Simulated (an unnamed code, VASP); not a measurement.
One calculation of Ga2As, two programs

```
Ga As
1.0
     3.89492    0.00000    0.00000
    -1.94746    3.37310    0.00000
     0.00000    0.00000    5.62640
Ga As
2 1
Direct
  0.66667 0.33333 0.00000
  0.33333 0.66667 0.50000
  0.00000 0.00000 0.50000
```

Alike in both runs: task relaxation of cell and atoms; functional PBE; k mesh 6 × 6 × 4; occupations gaussian, width 0.1 eV; no spin polarisation.

|  | VASP | unnamed code |
| --- | --- | --- |
| version | VASP 6.6.1 | unnamed code |
| potentials or method | VASP PAW PBE potentials, release 64 (Ga_d, As) | scalar-relativistic, plane waves, PAW |
| plane-wave cutoff (eV) | 600 | 420 |
| valence electrons in the cell | 31 | 41 |

```csv
,VASP,unnamed code,unnamed code less VASP
"gap on the k mesh at the Fermi level, each at its own relaxed structure (eV)",none,none,-
relaxed volume (Å³/atom),19.39,23.15,+3.762
relaxed length of the cell vector where the two differ most in proportion (Å),2.967,4.236,+1.2695
```

A gap of «none» marks a metal or a gap that the smearing closes. One of these differences is far larger than is usual between the two programs; its cause wasn't traced. VASP's potentials hold 31 valence electrons a cell and the unnamed code's 41, so a difference there can come from the potentials and not from the codes.

Noted on VASP's run: the volume moved by over 15 %.

Run times:

- unnamed code: 15 s of wall time on 1 thread of an AMD EPYC 9R45 (Zen 5), started by `dft run input.yaml --threads 1 --pin off --max-ram 2560MiB --backend cpu --events-out ev --progress --plain --runs-dir out`.

Each time is that of a single run on a host shared with other jobs, which can slow it. The unnamed code's time covers its whole relaxation, of 10 steps. The unnamed code was a development build. These times show the scale of the cost.
